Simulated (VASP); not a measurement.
The system is Sn3O2.

```
Sn O
1.0
     4.06049    0.00000    0.00000
    -2.03024    3.51649    0.00000
     0.00000    0.00000    6.31746
Sn O
3 2
Direct
  0.00000 0.00000 0.00000
  0.33333 0.66667 0.64500
  0.66667 0.33333 0.35500
  0.33333 0.66667 0.24500
  0.66667 0.33333 0.75500
```

| Property | Result |
| --- | --- |
| Program | VASP 6.6.1 |
| Task | relaxation of cell and atoms |
| Functional | PBE |
| Potentials or basis | VASP PAW PBE potentials, release 64 (Sn_d, O) |
| Cutoff | 600 eV |
| k mesh | 6 × 6 × 4 |
| Occupations | gaussian, width 0.1 eV |
| Spin | no spin polarisation |

At the start: pressure 10.2 GPa; volume 18.04 Å³/atom.

**Question.** Where does the relaxation end?

**Answer.** Over 18 steps the energy falls by 418.0 meV/atom and the volume is 18.24 Å³/atom (+1.1 %); space group P-3m1 (No. 164, to 0.1 Å) before and after.

Step by step:
```
step  energy change (eV)  largest force (eV/Å)  pressure (GPa)  volume (Å³)
   1              0.0000                0.9875           10.20        90.20
   2             -0.4495                0.4233           -3.01       106.01
   3             -0.4620                0.5108           -1.60       103.44
   4             -0.6946                0.5946           -1.95       103.42
   5             -1.4120                0.6035           -1.91       102.40
   6             -1.5793                1.5846            4.46        96.58
   7             -1.7022                1.1504            2.29        98.58
   8             -1.7349                0.5908           -4.12       103.78
   9             -1.7706                0.8641           -1.78       101.80
  10             -1.8876                0.7079           -1.72        99.35
  11             -2.0340                0.4265           -1.55        94.85
  12             -1.7971                1.3251            1.13        85.98
  13             -2.0647                0.2168           -1.50        93.24
  14             -2.0723                0.0633           -1.31        91.81
  15             -2.0726                0.0505           -1.37        92.13
  16             -2.0467                0.3167            4.09        88.11
  17             -2.0836                0.1445            0.45        90.71
  18             -2.0902                0.0318            0.10        91.21
```

Final structure:
```cif
data_structure
_symmetry_space_group_name_H-M 'P 1'
_symmetry_Int_Tables_number 1
_cell_length_a 3.4212
_cell_length_b 3.4212
_cell_length_c 8.9976
_cell_angle_alpha 90.000
_cell_angle_beta 90.000
_cell_angle_gamma 120.000
_cell_volume 91.21
loop_
_atom_site_label
_atom_site_type_symbol
_atom_site_fract_x
_atom_site_fract_y
_atom_site_fract_z
_atom_site_occupancy
Sn1 Sn 0.00000 0.00000 0.00000 1
Sn2 Sn 0.33333 0.66667 0.65323 1
Sn3 Sn 0.66667 0.33333 0.34677 1
O1 O 0.33333 0.66667 0.18454 1
O2 O 0.66667 0.33333 0.81546 1
```

Caveat: a cell axis changed by over 15 % at a fixed basis, so the end point is rough.

The PBE cell relaxation behind this (5 atoms in its input) took 7.7 min (wall time) on one MPI rank of Intel Xeon 6975P-C (Granite Rapids). Command: `mpirun -np 1 vasp_std > vasp.out`. The host was shared, so the time is rough.
